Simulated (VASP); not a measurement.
# CsCl (Pm-3m) in VASP: single point with LDA

Aim: the single point of CsCl with LDA.

Program: VASP 6.6.1. These are calculated values, not measurements. Logs are shortened: lines on timing, memory, paths and dates and some standing lists are left out, and cuts for length are marked.

## (1) The cell of the first run

Symmetry: Pm-3m, No. 221, cubic system. The conventional cell has a = 4.422 Å, b = 4.422 Å, c = 4.422 Å, α = 90.00°, β = 90.00°, γ = 90.00°. Within 5.0 Å of Cs (site symmetry m-3m) lie 8 Cl at 3.83 Å and 6 Cs at 4.42 Å. Cl (site symmetry m-3m) has 8 Cs at 3.83 Å and 6 Cl at 4.42 Å within 5.0 Å.

## (2) Single point, LDA

INCAR

```
PREC = Accurate
ENCUT = 500
EDIFF = 1E-6
ISMEAR = 0
SIGMA = 0.05
LREAL = False
LASPH = True
NELM = 120
ALGO = Normal
ISIF = 2
LWAVE = False
LCHARG = True
LELF = True
LVHAR = True
NBANDS = 15
GGA_COMPAT = False
```

KPOINTS

```
Automatic mesh
0
Gamma
  6 6 6
```

POSCAR

```
CsCl
1.0
   -1.4741076284      2.9482152568      2.9482152568
    2.9482152568     -1.4741076284      2.9482152568
    2.9482152568      2.9482152568     -1.4741076284
Cs Cl
1 1
Direct
    0.0000000000      0.0000000000      0.0000000000
    0.5000000000      0.5000000000      0.5000000000
```

Potentials or basis: VASP PAW LDA potentials, release 64 (Cs_sv, Cl).

The run is started by

```bash
$ cat potpaw_LDA.64/Cs_sv/POTCAR potpaw_LDA.64/Cl/POTCAR > POTCAR
$ mpirun -np 1 vasp_std > vasp.out
```

OUTCAR:

```text
PREC = Accurate
   ENCUT = 500
   EDIFF = 1E-6
   ISMEAR = 0
   LREAL = False
   LASPH = True
   NELM = 120
   ISIF = 2

 ion  position               nearest neighbor table
   1  0.000  0.000  0.000-
   2  0.500  0.500  0.500-

  LATTYP: Found a simple cubic cell.
 ALAT       =     4.4223228852

  Lattice vectors:

 A1 = (  -1.4741076284,   2.9482152568,   2.9482152568)
 A2 = (   2.9482152568,  -1.4741076284,   2.9482152568)
 A3 = (   2.9482152568,   2.9482152568,  -1.4741076284)

Analysis of symmetry for initial positions (statically):
=====================================================================
 Subroutine PRICEL returns:
 Original cell was already a primitive cell.

 Routine SETGRP: Setting up the symmetry group for a
 simple cubic supercell.

 Subroutine GETGRP returns: Found 48 space group operations
 (whereof 48 operations were pure point group operations)
 out of a pool of 48 trial point group operations.

The static configuration has the point symmetry O_h .

Analysis of symmetry for dynamics (positions and initial velocities):
=====================================================================
 Subroutine PRICEL returns:
 Original cell was already a primitive cell.

 Routine SETGRP: Setting up the symmetry group for a
 simple cubic supercell.

 Subroutine GETGRP returns: Found 48 space group operations
 (whereof 48 operations were pure point group operations)
 out of a pool of 48 trial point group operations.

The dynamic configuration has the point symmetry O_h .

 Subroutine INISYM returns: Found 48 space group operations
 (whereof 48 operations are pure point group operations),
 and found     1 'primitive' translations

----------------------------------------------------------------------------------------

                                     Primitive cell

  volume of cell :      86.4871

  direct lattice vectors                    reciprocal lattice vectors
    -1.474107628  2.948215257  2.948215257    -0.075375169  0.150750337  0.150750337
     2.948215257 -1.474107628  2.948215257     0.150750337 -0.075375169  0.150750337
     2.948215257  2.948215257 -1.474107628     0.150750337  0.150750337 -0.075375169

  length of vectors
     4.422322885  4.422322885  4.422322885     0.226125506  0.226125506  0.226125506

  position of ions in fractional coordinates (direct lattice)
     0.000000000  0.000000000  0.000000000
     0.500000000  0.500000000  0.500000000

  ion indices of the primitive-cell ions
   primitive index   ion index
                 1           1
                 2           2

----------------------------------------------------------------------------------------

 KPOINTS: Automatic mesh

Automatic generation of k-mesh.
 Grid dimensions read from file:
 generate k-points for:    6    6    6

 Generating k-lattice:

  Cartesian coordinates                     Fractional coordinates (reciprocal lattice)
    -0.012562528  0.025125056  0.025125056     0.166666667  0.000000000  0.000000000
     0.025125056 -0.012562528  0.025125056     0.000000000  0.166666667  0.000000000
     0.025125056  0.025125056 -0.012562528     0.000000000  0.000000000  0.166666667

  Length of vectors
     0.037687584  0.037687584  0.037687584

  Shift w.r.t. Gamma in fractional coordinates (k-lattice)
     0.000000000  0.000000000  0.000000000

 Subroutine IBZKPT returns following result:
 ===========================================

 Found     20 irreducible k-points:

 Following reciprocal coordinates:
            Coordinates               Weight
  0.000000  0.000000  0.000000      1.000000
  0.166667  0.000000  0.000000      6.000000
  0.333333  0.000000  0.000000      6.000000
  0.500000  0.000000  0.000000      3.000000
  0.166667  0.166667  0.000000     12.000000
  0.333333  0.166667  0.000000     24.000000
[... 12 lines left out ...]
  0.500000  0.500000  0.333333      6.000000
  0.500000  0.500000  0.500000      1.000000
   k-points           NKPTS =     20   k-points in BZ     NKDIM =     20   number of bands    NBANDS=     15
   number of dos      NEDOS =    301   number of ions     NIONS =      2
   total plane-waves  NPLWV =  32768
   dimension x,y,z NGX =    32 NGY =   32 NGZ =   32
   dimension x,y,z NGXF=    64 NGYF=   64 NGZF=   64
   ions per type =               1   1
   NGX,Y,Z   is equivalent  to a cutoff of  12.03, 12.03, 12.03 a.u.
   NGXF,Y,Z  is equivalent  to a cutoff of  24.06, 24.06, 24.06 a.u.
 SYSTEM =  unknown system
   PREC   = accura    normal or accurate (medium, high low for compatibility)
   ISTART =      0    job   : 0-new  1-cont  2-samecut
   ICHARG =      2    charge: 1-file 2-atom 10-const
   ISPIN  =      1    spin polarized calculation?
   LNONCOLLINEAR =      F non collinear calculations
   LSORBIT =      F    spin-orbit coupling
   LASPH  =      T    aspherical Exc in radial PAW
   ENCUT  =  500.0 eV  36.75 Ry    6.06 a.u.   8.06  8.06  8.06*2*pi/ulx,y,z
   NELM   =    120;   NELMIN=  2; NELMDL= -5     # of ELM steps
   EDIFF  = 0.1E-05   stopping-criterion for ELM
   LREAL  =      F    real-space projection
   EDIFFG = 0.1E-04   stopping-criterion for IOM
   NSW    =      0    number of steps for IOM
   IBRION =     -1    ionic relax: 0-MD 1-quasi-New 2-CG
   NFREE  =      0    steps in history (QN), initial steepest desc. (CG)
   ISIF   =      2    stress and relaxation
   ISYM   =      2    0-nonsym 1-usesym 2-fastsym
   POTIM  = 0.5000    time-step for ionic-motion
   TEBEG  =    0.0;   TEEND  =   0.0 temperature during run
   PSTRESS=    0.0 pullay stress
   NELECT =      16.0000    total number of electrons
   NUPDOWN=      -1.0000    fix difference up-down
   EMIN   =  10.00;   EMAX   =-10.00  energy-range for DOS
   EFERMI =   0.00;   METHOD = LEGACY
   ISMEAR =     0;   SIGMA  =   0.05  broadening in eV -4-tet -1-fermi 0-gaus
   EFERMI_NEDOS =   21; number of points for ismear=-14 and -15
   IALGO  =     38    algorithm
   IMIX   =      4    mixing-type and parameters
     AMIX     =   0.40;   BMIX     =  1.00
     AMIX_MAG =   1.60;   BMIX_MAG =  1.00
  volume/ion in A,a.u.               =      43.24       291.82
  Fermi-wavevector in a.u.,A,eV,Ry     =   0.932820  1.762774 11.839145  0.870153
  Thomas-Fermi vector in A             =   2.059457
   LORBIT       =      0    0 simple, 1 ext, 2 COOP (PROOUT), +10 PAW based schemes
   GGA     = CA    functional components
   LHFCALC =     F    Hartree Fock is set to
   AEXX    =    0.0000 exact exchange contribution
   IVDW    =     0    specifies the selected vdW correction
   LEPSILON=     F    determine dielectric tensor
   LRPA    =     F    only Hartree local field effects (RPA)
 non-spin polarized calculation
 Gauss-broadening in eV      SIGMA  =   0.05
  energy-cutoff  :      500.00
  volume of cell :       86.49
 maximum number of plane-waves:      2272
   NGX = 17   NGY = 17   NGZ = 17

 number of electron      16.0000000 magnetization

 Free energy of the ion-electron system (eV)
  ---------------------------------------------------
  ext. energy  EPLUGINS =         0.00000000
  ---------------------------------------------------
  free energy    TOTEN  =        -6.95875999 eV

  energy without entropy =       -6.95875999  energy(sigma->0) =       -6.95875999

 E-fermi :  -1.1837     XC(G=0):  -7.7455

 val. band max:       -1.4271304249   @ k =   0.5000   0.5000   0.0000
 cond. band min:       2.5876669632   @ k =   0.0000   0.0000   0.0000
 fundamental gap:      4.0147973881
 Fermi energy:        -1.1837298321

 k-point     1 :       0.0000    0.0000    0.0000
  band No.  band energies     occupation
      1     -21.1335      2.00000
      2     -13.2928      2.00000
      3      -7.7255      2.00000
      4      -7.7255      2.00000
      5      -7.7255      2.00000
      6      -1.4441      2.00000
      7      -1.4441      2.00000
      8      -1.4441      2.00000
      9       2.5877      0.00000
     10       3.7684      0.00000
     11       3.7684      0.00000
     12       7.6909      0.00000
     13       7.6909      0.00000
     14       7.6909      0.00000
     15      10.7798      0.00000

 k-point     2 :       0.1667    0.0000    0.0000
  band No.  band energies     occupation
      1     -21.1249      2.00000
      2     -13.2928      2.00000
      3      -7.8237      2.00000
      4      -7.7087      2.00000
      5      -7.7087      2.00000
      6      -1.7036      2.00000
      7      -1.4698      2.00000
      8      -1.4698      2.00000
      9       3.1085      0.00000
     10       3.9187      0.00000
     11       4.2362      0.00000
     12       7.4649      0.00000
     13       7.4649      0.00000
     14       7.8058      0.00000
     15       9.5156      0.00000

 k-point     3 :       0.3333    0.0000    0.0000
  band No.  band energies     occupation
      1     -21.1076      2.00000
      2     -13.2936      2.00000
      3      -8.0069      2.00000
      4      -7.6747      2.00000
      5      -7.6747      2.00000
      6      -2.1295      2.00000
      7      -1.5233      2.00000
      8      -1.5233      2.00000
      9       4.2113      0.00000
     10       4.2995      0.00000
     11       5.2871      0.00000
     12       7.1475      0.00000
     13       7.1475      0.00000
     14       8.0589      0.00000
     15       8.0778      0.00000
[... 271 lines left out ...]
 k-point    19 :       0.5000    0.5000    0.3333
  band No.  band energies     occupation
      1     -21.0449      2.00000
      2     -13.1970      2.00000
      3      -8.0903      2.00000
      4      -8.0903      2.00000
      5      -7.9546      2.00000
      6      -2.0837      2.00000
      7      -2.0837      2.00000
      8      -2.0063      2.00000
      9       5.4784      0.00000
     10       5.9578      0.00000
     11       5.9578      0.00000
     12       6.1443      0.00000
     13       7.8123      0.00000
     14       7.8123      0.00000
     15       9.4856      0.00000

 k-point    20 :       0.5000    0.5000    0.5000
  band No.  band energies     occupation
      1     -21.0373      2.00000
      2     -13.1862      2.00000
      3      -8.0613      2.00000
      4      -8.0613      2.00000
      5      -8.0613      2.00000
      6      -2.1686      2.00000
      7      -2.1686      2.00000
      8      -2.1686      2.00000
      9       5.9960      0.00000
     10       5.9960      0.00000
     11       5.9960      0.00000
     12       7.5871      0.00000
     13       7.5871      0.00000
     14       7.5871      0.00000
     15       9.5296      0.00000

------------------------ aborting loop because EDIFF is reached ----------------------------------------

  FORCE on cell =-STRESS in cart. coord.  units (eV):
  Direction    XX          YY          ZZ          XY          YZ          ZX
  --------------------------------------------------------------------------------------
  -------------------------------------------------------------------------------------
  Total       -1.8611782     -1.8611782     -1.8611782     -0.0000000     -0.0000000     -0.0000000
  in kB      -34.4784079    -34.4784079    -34.4784079     -0.0000000     -0.0000000     -0.0000000
  external PRESSURE =     -34.4784079 kB  Pullay stress =       0.0000000 kB

 VOLUME and BASIS-vectors are now :
 -----------------------------------------------------------------------------
  energy-cutoff  :      500.00
  volume of cell :       86.49
      direct lattice vectors                 reciprocal lattice vectors
    -1.474107628  2.948215257  2.948215257    -0.075375169  0.150750337  0.150750337
     2.948215257 -1.474107628  2.948215257     0.150750337 -0.075375169  0.150750337
     2.948215257  2.948215257 -1.474107628     0.150750337  0.150750337 -0.075375169

 POSITION                                       TOTAL-FORCE (eV/Angst)
 -----------------------------------------------------------------------------------
      0.00000      0.00000      0.00000         0.000000     -0.000000      0.000000
      2.21116      2.21116      2.21116        -0.000000      0.000000     -0.000000
 -----------------------------------------------------------------------------------
    total drift:                               -0.000000     -0.000000      0.000000

  FREE ENERGIE OF THE ION-ELECTRON SYSTEM (eV)
  ---------------------------------------------------
  free  energy   TOTEN  =        -6.9587599903 eV

  energy  without entropy=       -6.9587599903  energy(sigma->0) =       -6.95875999
```

Wall time 17 s (1 thread of AMD EPYC 7R43 (Zen 3), shared host); peak memory 0.13 GiB.

Results:

* Free energy: -6.9588 eV
* Pressure: -3.4 GPa
* Band gap on the k mesh: 4.01 eV (least direct gap 4.03 eV)

Levels at points of the mesh, in eV from the valence-band top:
```csv
k point,band 5,band 6,band 7,band 8,band 9,band 10,band 11,band 12
"(0.00, 0.00, 0.00)",-6.30,-0.02,-0.02,-0.02,4.01,5.20,5.20,9.12
"(0.50, 0.00, 0.00)",-6.23,-0.89,-0.12,-0.12,5.99,6.33,7.24,8.46
"(0.50, 0.50, 0.00)",-6.18,-0.40,-0.40,0.00,5.37,5.51,7.44,7.44
"(0.50, 0.50, 0.50)",-6.63,-0.74,-0.74,-0.74,7.42,7.42,7.42,9.01
```

Caveat: the cell stands under tension; spin-orbit coupling is left out, which moves the levels of the heavy elements.
